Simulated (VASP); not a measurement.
Input of a VASP 6.6.1 run:

The input POSCAR:

```
AlN
1.0
    3.1110021516      0.0000000000      0.0000000000
   -1.5555010758      2.6942068945      0.0000000000
    0.0000000000      0.0000000000      4.9780000000
Al N
2 2
Direct
    0.3406515829      0.6720239972      0.0028995092
    0.6739849162      0.3386906638      0.5028995092
    0.3333333333      0.6666666667      0.3850000000
    0.6666666667      0.3333333333      0.8850000000
```

The input INCAR.step1:

```
PREC = Accurate ; ENCUT = 520
ISMEAR = 0 ; SIGMA = 0.05
LREAL = F ; LASPH = T
NELM = 100 ; NBANDS = 16
GGA = PE ; ALGO = Normal
EDIFF = 1E-4 ; LWAVE = T
LCHARG = F
```

Contents of INCAR.step2:

```
PREC = Accurate ; ENCUT = 520
EDIFF = 1E-6 ; ISMEAR = 0
SIGMA = 0.05 ; LREAL = F
LASPH = T ; NELM = 100
ALGO = Normal ; ISIF = 2
LWAVE = F ; LCHARG = F
METAGGA = R2SCAN ; LMIXTAU = T
NBANDS = 16 ; ISTART = 1
```

The input KPOINTS:

```
Automatic mesh
0
Gamma
  12 12 6
```

Potentials or basis: VASP PAW PBE potentials, release 64 (Al, N).

Run with:

```sh
$ cat potpaw_PBE.64/Al/POTCAR potpaw_PBE.64/N/POTCAR > POTCAR
$ cp INCAR.step1 INCAR
$ mpirun -np 1 vasp_std > vasp.out
$ cp INCAR.step2 INCAR
$ mpirun -np 1 vasp_std > vasp.out
```

(1) What does it give for the pressure?

(2) Estimate the band gap on the k mesh.

(3) Estimate the largest force.

## Answers

(1) -0.9 GPa.

(2) 4.88 eV.

(3) 0.327 eV/Å.

Caveat: the cell differs from its parent crystal (all Al atoms moved +0.025 Å, as atom 1 along Cartesian [1 1 1]); the PAW data sets were made with another functional, which shifts forces and pressure a little.

Timing: the r2SCAN single point behind this (4 atoms in its input) took 6.1 min of wall time on one MPI rank of Intel Xeon 6975P-C (Granite Rapids). The host was shared with other jobs, which can slow a run.
